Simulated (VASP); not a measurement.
# GaP in VASP: further runs

The runs below take GaP through single point, with PBE, PBE0+D3(BJ).

Program: VASP 6.6.1. These are calculated values, not measurements. Logs are shortened: lines on timing, memory, paths and dates and some standing lists are left out, and cuts for length are marked.

## 1. The cell of the first run

The typed cell holds 2 atoms: a = 3.854 Å, b = 3.854 Å, c = 3.854 Å, α = 60.00°, β = 60.00°, γ = 60.00°.

## 2. Single point, PBE (atoms moved at random)

INCAR

```
PREC     = Accurate       # precision mode
ENCUT    = 520            # plane-wave cutoff, eV
EDIFF    = 1E-7           # SCF threshold, eV
ISMEAR   = -1             # smearing method
SIGMA    = 0.05           # smearing width, eV
LREAL    = False          # projectors in reciprocal space
LASPH    = True           # aspherical terms in the spheres
NELM     = 80             # most SCF steps
ALGO     = Normal         # electronic algorithm
ISIF     = 2              # what is computed and relaxed
LWAVE    = False          # write WAVECAR
LCHARG   = True           # write CHGCAR
GGA      = PE             # functional
LELF     = True           # ELF
LVHAR    = True         
NBANDS   = 16             # bands
```

KPOINTS

```
Automatic mesh
0
Gamma
  8 8 8
```

POSCAR

```
GaP
1.0
    0.0000000000      2.7252500000      2.7252500000
    2.7252500000      0.0000000000      2.7252500000
    2.7252500000      2.7252500000      0.0000000000
Ga P
1 1
Direct
   -0.0013860000     -0.0157230000      0.0174070000
    0.7476240000      0.7471280000      0.7528140000
```

Potentials or basis: VASP PAW PBE potentials, release 64 (Ga_d, P).

Started as:

```bash
> cat potpaw_PBE.64/Ga_d/POTCAR potpaw_PBE.64/P/POTCAR > POTCAR
> mpirun -np 1 vasp_std > vasp.out
```

OUTCAR:

```text
PREC = Accurate
   ENCUT = 520
   EDIFF = 1E-7
   ISMEAR = -1
   LREAL = False
   LASPH = True
   NELM = 80
   ISIF = 2
   GGA = PE

 ion  position               nearest neighbor table
   1  0.999  0.984  0.017-   2 2.31   2 2.36   2 2.37   2 2.40
   2  0.748  0.747  0.753-   1 2.31   1 2.36   1 2.37   1 2.40

  LATTYP: Found a face centered cubic cell.
 ALAT       =     5.4505000000

  Lattice vectors:

 A1 = (   0.0000000000,   2.7252500000,   2.7252500000)
 A2 = (   2.7252500000,   0.0000000000,   2.7252500000)
 A3 = (   2.7252500000,   2.7252500000,   0.0000000000)

Analysis of symmetry for initial positions (statically):
=====================================================================
 Subroutine PRICEL returns:
 Original cell was already a primitive cell.

 Routine SETGRP: Setting up the symmetry group for a
 face centered cubic supercell.

 Subroutine GETGRP returns: Found  1 space group operations
 (whereof  1 operations were pure point group operations)
 out of a pool of 48 trial point group operations.

The static configuration has the point symmetry C_1 .

Analysis of symmetry for dynamics (positions and initial velocities):
=====================================================================
 Subroutine PRICEL returns:
 Original cell was already a primitive cell.

 Routine SETGRP: Setting up the symmetry group for a
 face centered cubic supercell.

 Subroutine GETGRP returns: Found  1 space group operations
 (whereof  1 operations were pure point group operations)
 out of a pool of 48 trial point group operations.

The dynamic configuration has the point symmetry C_1 .

 Subroutine INISYM returns: Found  1 space group operations
 (whereof  1 operations are pure point group operations),
 and found     1 'primitive' translations

----------------------------------------------------------------------------------------

                                     Primitive cell

  volume of cell :      40.4808

  direct lattice vectors                    reciprocal lattice vectors
     0.000000000  2.725250000  2.725250000    -0.183469406  0.183469406  0.183469406
     2.725250000  0.000000000  2.725250000     0.183469406 -0.183469406  0.183469406
     2.725250000  2.725250000  0.000000000     0.183469406  0.183469406 -0.183469406

  length of vectors
     3.854085511  3.854085511  3.854085511     0.317778334  0.317778334  0.317778334

[... 79 lines left out ...]
   NELM   =     80;   NELMIN=  2; NELMDL= -5     # of ELM steps
   EDIFF  = 0.1E-06   stopping-criterion for ELM
   LREAL  =      F    real-space projection
   EDIFFG = 0.1E-05   stopping-criterion for IOM
   NSW    =      0    number of steps for IOM
   IBRION =     -1    ionic relax: 0-MD 1-quasi-New 2-CG
   NFREE  =      0    steps in history (QN), initial steepest desc. (CG)
   ISIF   =      2    stress and relaxation
   ISYM   =      2    0-nonsym 1-usesym 2-fastsym
   POTIM  = 0.5000    time-step for ionic-motion
   TEBEG  =    0.0;   TEEND  =   0.0 temperature during run
   PSTRESS=    0.0 pullay stress
   NELECT =      18.0000    total number of electrons
   NUPDOWN=      -1.0000    fix difference up-down
   EMIN   =  10.00;   EMAX   =-10.00  energy-range for DOS
   EFERMI =   0.00;   METHOD = LEGACY
   ISMEAR =    -1;   SIGMA  =   0.05  broadening in eV -4-tet -1-fermi 0-gaus
   EFERMI_NEDOS =   21; number of points for ismear=-14 and -15
   IALGO  =     38    algorithm
   IMIX   =      4    mixing-type and parameters
     AMIX     =   0.40;   BMIX     =  1.00
     AMIX_MAG =   1.60;   BMIX_MAG =  1.00
  volume/ion in A,a.u.               =      20.24       136.59
  Fermi-wavevector in a.u.,A,eV,Ry     =   1.249538  2.361284 21.243377  1.561344
  Thomas-Fermi vector in A             =   2.383574
   LORBIT       =      0    0 simple, 1 ext, 2 COOP (PROOUT), +10 PAW based schemes
   GGA     = PE    functional components
   LHFCALC =     F    Hartree Fock is set to
   AEXX    =    0.0000 exact exchange contribution
   IVDW    =     0    specifies the selected vdW correction
   LEPSILON=     F    determine dielectric tensor
   LRPA    =     F    only Hartree local field effects (RPA)
 non-spin polarized calculation
  energy-cutoff  :      520.00
  volume of cell :       40.48
 maximum number of plane-waves:      1106
 NGX is ok and might be reduce to    30
   NGX = 15   NGY = 15   NGZ = 15

 number of electron      17.9999990 magnetization

 Free energy of the ion-electron system (eV)
  ---------------------------------------------------
  ext. energy  EPLUGINS =         0.00000000
  ---------------------------------------------------
  free energy    TOTEN  =        -9.10153505 eV

  energy without entropy =       -9.10153504  energy(sigma->0) =       -9.10153504

 E-fermi :   5.4789     XC(G=0):  -9.8330

 val. band max:        4.8006162906   @ k =   0.0000   0.0000   0.0000
 cond. band min:       6.2464755741   @ k =   0.0000   0.5000   0.0000
 fundamental gap:      1.4458592835
 Fermi energy:         5.4788967887

 k-point     1 :       0.0000    0.0000    0.0000
  band No.  band energies     occupation
      1      -9.9148      2.00000
      2      -9.9041      2.00000
      3      -9.8993      2.00000
      4      -9.8054      2.00000
      5      -9.8052      2.00000
      6      -7.8390      2.00000
[... 433 lines left out ...]
      3      -9.8805      2.00000
      4      -9.8127      2.00000
      5      -9.7993      2.00000
      6      -7.1147      2.00000
[... 8 lines left out ...]
     15      14.6181      0.00000
     16      15.7994      0.00000

 [... further k-points ...]

------------------------ aborting loop because EDIFF is reached ----------------------------------------

  FORCE on cell =-STRESS in cart. coord.  units (eV):
  Direction    XX          YY          ZZ          XY          YZ          ZX
  --------------------------------------------------------------------------------------
  -------------------------------------------------------------------------------------
  Total        0.6629676      0.6427463      0.6512771      0.2564064     -0.0681385     -0.3339223
  in kB       26.2393972     25.4390639     25.7767031     10.1482342     -2.6968334    -13.2162125
  external PRESSURE =      25.8183881 kB  Pullay stress =       0.0000000 kB

 VOLUME and BASIS-vectors are now :
 -----------------------------------------------------------------------------
  energy-cutoff  :      520.00
  volume of cell :       40.48
      direct lattice vectors                 reciprocal lattice vectors
     0.000000000  2.725250000  2.725250000    -0.183469406  0.183469406  0.183469406
     2.725250000  0.000000000  2.725250000     0.183469406 -0.183469406  0.183469406
     2.725250000  2.725250000  0.000000000     0.183469406  0.183469406 -0.183469406

 POSITION                                       TOTAL-FORCE (eV/Angst)
 -----------------------------------------------------------------------------------
      2.72984      2.76891      5.40387        -0.089555     -0.430356      0.330731
      4.08772      4.08907      4.07357         0.089555      0.430356     -0.330731
 -----------------------------------------------------------------------------------
    total drift:                                0.000218     -0.000100     -0.000106

  FREE ENERGIE OF THE ION-ELECTRON SYSTEM (eV)
  ---------------------------------------------------
  free  energy   TOTEN  =        -9.1015350489 eV

  energy  without entropy=       -9.1015350399  energy(sigma->0) =       -9.10153504
```

stdout:

```text
POSCAR found type information on POSCAR GaP
 POSCAR found :  2 types and       2 ions
 scaLAPACK will be used
 LDA part: xc-table for (Slater+PW92), standard interpolation
 POSCAR, INCAR and KPOINTS ok, starting setup
 FFT: planning ... GRIDC
 FFT: planning ... GRID_SOFT
 FFT: planning ... GRID
 WAVECAR not read
 entering main loop
```

It took 5.4 min on 1 thread of Intel Xeon 8259CL, shared host; peak memory 0.3 GiB.

Results:

```yaml
Free_energy: -9.1015 eV
Pressure: 2.6 GPa
Largest_force: 0.550 eV/Å
Band_gap_on_the_k_mesh: 1.45 eV (least direct gap 1.68 eV)
```

Forces in eV/Å, atoms in the order of the input:
```
Ga  -0.090 -0.430  0.331
P    0.090  0.430 -0.331
```

Stress tensor (GPa, compression positive):
```
 2.62  1.01 -1.32
 1.01  2.54 -0.27
-1.32 -0.27  2.58
```

Levels at points of the mesh, in eV from the valence-band top:
| k point | band 7 | band 8 | band 9 | band 10 | band 11 | band 12 |
| --- | --- | --- | --- | --- | --- | --- |
| (0.00, 0.00, 0.00) | -0.32 | -0.13 | 0.00 | 1.68 | 3.66 | 3.73 |
| (0.50, 0.00, 0.00) | -6.79 | -1.40 | -1.12 | 1.53 | 4.38 | 4.78 |
| (0.00, 0.50, 0.00) | -6.63 | -1.38 | -1.19 | 1.45 | 4.38 | 4.64 |
| (0.00, 0.00, 0.50) | -6.95 | -1.32 | -1.17 | 1.61 | 4.54 | 4.74 |
| (0.50, 0.50, 0.50) | -6.75 | -1.41 | -1.13 | 1.51 | 4.36 | 4.76 |
| (0.50, 0.50, 0.00) | -6.90 | -2.87 | -2.78 | 1.47 | 1.71 | 10.41 |
| (0.00, 0.50, 0.50) | -6.91 | -2.83 | -2.82 | 1.50 | 1.67 | 10.44 |
| (0.50, 0.00, 0.50) | -6.90 | -2.89 | -2.77 | 1.45 | 1.73 | 10.39 |

Caveat: the cell differs from its parent crystal (atoms moved at random).

## 3. Single point, PBE0+D3(BJ)

POSCAR

```
GaP
1.0
    0.0000000000      2.7252500000      2.7252500000
    2.7252500000      0.0000000000      2.7252500000
    2.7252500000      2.7252500000      0.0000000000
Ga P
1 1
Direct
    0.0000000000      0.0000000000      0.0000000000
    0.7500000000      0.7500000000      0.7500000000
```

INCAR.step1

```
ALGO = Normal ; EDIFF = 1E-5
ENCUT = 520 ; GGA = PE
ISIF = 2 ; ISMEAR = 0
LASPH = T ; LCHARG = F
LREAL = F ; LWAVE = T
NBANDS = 16 ; NELM = 80
PREC = Accurate ; SIGMA = 0.01
```

INCAR.step2

```
AEXX = 0.25 ; ALGO = Normal
EDIFF = 1E-6 ; ENCUT = 520
GGA = PE ; ISIF = 2
ISMEAR = 0 ; ISTART = 1
IVDW = 12 ; LASPH = T
LCHARG = F ; LHFCALC = T
LREAL = F ; LWAVE = F
NBANDS = 16 ; NELM = 80
PREC = Accurate ; PRECFOCK = Normal
SIGMA = 0.01
```

KPOINTS

```
k-points
0
Gamma
  4 4 4
```

Potentials or basis: VASP PAW PBE potentials, release 64 (Ga_d, P).

Started as:

```bash
> cat potpaw_PBE.64/Ga_d/POTCAR potpaw_PBE.64/P/POTCAR > POTCAR
> cp INCAR.step1 INCAR
> mpirun -np 1 vasp_std > vasp.out
> cp INCAR.step2 INCAR
> mpirun -np 1 vasp_std > vasp.out
```

OUTCAR:

```text
AEXX = 0.25
   EDIFF = 1E-6
   ENCUT = 520
   GGA = PE
   ISIF = 2
   ISMEAR = 0
   ISTART = 1
   IVDW = 12
   LASPH = T
   LHFCALC = T
   LREAL = F
   NELM = 80
   PREC = Accurate
   PRECFOCK = Normal
 IVDW          = 12

 ion  position               nearest neighbor table
   1  0.000  0.000  0.000-   2 2.36   2 2.36   2 2.36   2 2.36
   2  0.750  0.750  0.750-   1 2.36   1 2.36   1 2.36   1 2.36

  LATTYP: Found a face centered cubic cell.
[... 331 lines left out ...]
     16      19.8421      0.00000

------------------------ aborting loop because EDIFF is reached ----------------------------------------

 Edisp (eV)   -0.68322

 E8    (eV) :    -0.3528

  FORCE on cell =-STRESS in cart. coord.  units (eV):
  Direction    XX          YY          ZZ          XY          YZ          ZX
  --------------------------------------------------------------------------------------
  -------------------------------------------------------------------------------------
  Total      -0.55519    -0.55519    -0.55519     0.00000     0.00000    -0.00000
  in kB     -21.97385   -21.97385   -21.97385     0.00000     0.00000    -0.00000
  external pressure =      -21.97 kB  Pullay stress =        0.00 kB

 VOLUME and BASIS-vectors are now :
 -----------------------------------------------------------------------------
  energy-cutoff  :      520.00
  volume of cell :       40.48
      direct lattice vectors                 reciprocal lattice vectors
     0.000000000  2.725250000  2.725250000    -0.183469406  0.183469406  0.183469406
     2.725250000  0.000000000  2.725250000     0.183469406 -0.183469406  0.183469406
     2.725250000  2.725250000  0.000000000     0.183469406  0.183469406 -0.183469406

 POSITION                                       TOTAL-FORCE (eV/Angst)
 -----------------------------------------------------------------------------------
      0.00000      0.00000      0.00000        -0.000000     -0.000000     -0.000000
      4.08788      4.08788      4.08788         0.000000      0.000000      0.000000
 -----------------------------------------------------------------------------------
    total drift:                                0.000052      0.000061      0.000049

  FREE ENERGIE OF THE ION-ELECTRON SYSTEM (eV)
  ---------------------------------------------------
  free  energy   TOTEN  =       -12.2908597837 eV

  energy  without entropy=      -12.2908597837  energy(sigma->0) =      -12.29085978
```

OSZICAR.step1:

```text
N       E                     dE             d eps       ncg     rms          rms(c)
DAV:   1     0.746626060654E+02    0.74663E+02   -0.88761E+03   264   0.159E+03
DAV:   2    -0.379248603719E+01   -0.78455E+02   -0.75266E+02   312   0.292E+02
DAV:   3    -0.919375142906E+01   -0.54013E+01   -0.53878E+01   304   0.618E+01
DAV:   4    -0.927270551676E+01   -0.78954E-01   -0.78877E-01   336   0.817E+00
DAV:   5    -0.927427798845E+01   -0.15725E-02   -0.15724E-02   296   0.102E+00    0.428E+00
DAV:   6    -0.900494070241E+01    0.26934E+00   -0.40226E-01   400   0.108E+01    0.286E+00
DAV:   7    -0.897443237621E+01    0.30508E-01   -0.10543E-01   336   0.217E+00    0.115E+00
DAV:   8    -0.897536494279E+01   -0.93257E-03   -0.15590E-02   312   0.149E+00    0.209E-01
DAV:   9    -0.897590317229E+01   -0.53823E-03   -0.15345E-03   320   0.540E-01    0.836E-02
DAV:  10    -0.897599283976E+01   -0.89667E-04   -0.12567E-04   368   0.122E-01    0.412E-02
DAV:  11    -0.897607878639E+01   -0.85947E-04   -0.11483E-04   304   0.892E-02    0.492E-03
DAV:  12    -0.897607848085E+01    0.30554E-06   -0.28060E-06   208   0.227E-02
   1 F= -.89760785E+01 E0= -.89760785E+01  d E =-.151822E-15
```

It took 12 min on 1 thread of Intel Xeon 8259CL, shared host; peak memory 0.18 GiB.

Results:

* Free energy: -12.2909 eV
* Pressure: -2.2 GPa
* Band gap on the k mesh: 3.04 eV (least direct gap 3.58 eV)
* Dispersion energy per atom: -0.342 eV

Caveat: the k points lie up to 0.50 Å⁻¹ apart; the PAW data sets were made with another functional, which shifts forces and pressure a little.
